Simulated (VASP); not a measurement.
The system is Be3H2.

```
Be H
1.0
     2.90418    0.00000    0.00000
    -1.45209    2.51510    0.00000
     0.00000    0.00000    4.52600
Be H
3 2
Cartesian
  0.3630 0.6288 0.0000
  2.1781 0.0000 0.0000
  -1.0891 1.8863 0.0000
  0.0000 1.6767 1.1315
  1.4521 0.8384 3.3945
```

The cell was generated, and may not be a known phase.

```yaml
Program: VASP 6.6.1
Task: relaxation of cell and atoms
Functional: PBE
Potentials_or_basis: VASP PAW PBE potentials, release 64 (Be, H)
Cutoff: 600 eV
k_mesh: 6 × 6 × 4
Occupations: gaussian, width 0.1 eV
Spin: no spin polarisation
```

At the start: pressure 123.7 GPa; volume 6.61 Å³/atom.

Q: How do energy, volume and symmetry change on relaxing?

A: Over 12 steps the energy falls by 3042.0 meV/atom and the volume is 10.01 Å³/atom (+51.4 %); space group P321 (No. 150, to 0.1 Å) before and after.

Step by step:
```
step  energy change (eV)  largest force (eV/Å)  pressure (GPa)  volume (Å³)
   1              0.0000               31.7462          123.66        33.06
   2             -8.8572               13.0478           11.66        61.41
   3            -11.9821                3.0861           30.00        44.31
   4            -14.8688                1.2596            3.50        49.32
   5            -15.0826                0.7682           -1.71        51.49
   6            -15.0966                0.7378           -0.97        51.05
   7            -15.1575                0.5155           -0.55        50.62
   8            -15.2056                0.1969            0.55        49.69
   9            -15.2063                0.1680            0.40        49.80
  10            -15.2097                0.0428            0.07        50.00
  11            -15.2098                0.0436            0.01        50.03
  12            -15.2101                0.0289            0.09        50.06
```

Final structure:
```xyz
5
Lattice="3.6849 0.0000 0.0000 -1.8424 3.1912 0.0000 0.0000 0.0000 4.2570" Properties=species:S:1:pos:R:3 pbc="T T T"
Be    1.2273    2.1258    0.0000
Be    1.2302    0.0000    0.0000
Be    3.0698    1.0654    0.0000
H     0.0000    2.1275    0.9263
H     1.8424    1.0637    3.3307
```

Caveat: the k points lie up to 0.37 Å⁻¹ apart in the final cell, too coarse for converged energies and pressures of a metal; the volume moved by over 15 % at a fixed basis, so the end points are rough.

Cost: the PBE cell relaxation behind this (5 atoms in its input) took 54 s of wall time on one MPI rank of Intel Xeon Platinum 8259CL (Skylake/Cascade Lake). Launch command: `mpirun -np 1 vasp_std > vasp.out`. The host was shared with other jobs.
